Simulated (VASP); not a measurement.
# Si2N: relaxation of cell and atoms with PBE

The system is Si2N.

```
Si N
1.0
     4.20062    0.00000    0.00000
    -2.10031    3.63784    0.00000
     0.00000    0.00000    6.09993
Si N
4 2
Cartesian
  0.0000 2.4252 0.0000
  2.1003 1.2126 0.0000
  0.0000 0.0000 4.6495
  0.0000 0.0000 1.4504
  0.0000 0.0000 3.0500
  0.0000 0.0000 0.0000
```

The cell was generated, and may not be a known phase.

```yaml
Program: VASP 6.6.1
Task: relaxation of cell and atoms
Functional: PBE
Potentials_or_basis: VASP PAW PBE potentials, release 64 (Si, N)
Cutoff: 600 eV
k_mesh: 5 × 5 × 3
Occupations: gaussian, width 0.2 eV
Spin: no spin polarisation
Dipole_correction: no
Further_INCAR_settings: ALGO = Normal; EDIFF = 1e-07; IBRION = 2; EDIFFG = -0.08; NSW = 36; ISIF = 3
```

```json
{
 "Relaxed volume": "18.57 Å³/atom",
 "Relaxed cell": "a = 4.299 Å, b = 4.299 Å, c = 6.961 Å, α = 90.00°, β = 90.00°, γ = 120.00°",
 "Space group after relaxing (to 0.1 Å)": "P6/mmm (No. 191)",
 "Pressure after relaxing": "0.2 GPa",
 "Largest force after relaxing": "0.012 eV/Å",
 "Band gap on the k mesh": "zero (bands 13 and 14 overlap by 1.52 eV)"
}
```

Forces in eV/Å, atoms in the order of the input:
```
Si   0.000  0.000  0.000
Si   0.000  0.000  0.000
Si   0.000  0.000 -0.012
Si   0.000  0.000  0.012
N    0.000  0.000  0.000
N    0.000  0.000  0.000
```

Stress tensor (GPa, compression positive):
```
 0.32  0.00  0.00
 0.00  0.32  0.00
 0.00  0.00 -0.18
```

Final structure:
```
Si N
1.0
     4.29948    0.00000    0.00000
    -2.14974    3.72346    0.00000
     0.00000    0.00000    6.96069
Si N
4 2
Direct
  0.33333 0.66667 0.00000
  0.66667 0.33333 0.00000
  0.00000 0.00000 0.73752
  0.00000 0.00000 0.26248
  0.00000 0.00000 0.50000
  0.00000 0.00000 0.00000
```

Levels at points of the mesh, in eV from the Fermi level:
```tsv
k point	band 11	band 12	band 13	band 14	band 15	band 16
(0.00, 0.00, 0.00)	-2.38	-2.38	-1.78	-1.32	1.25	1.25
```

Run time: 9.1 min on 1 thread of Intel(R) Xeon(R) Processor (Emerald Rapids), on a shared host, peak memory 0.24 GiB.

Caveat: the volume moved by over 15 % at a fixed basis, so the end points are rough.
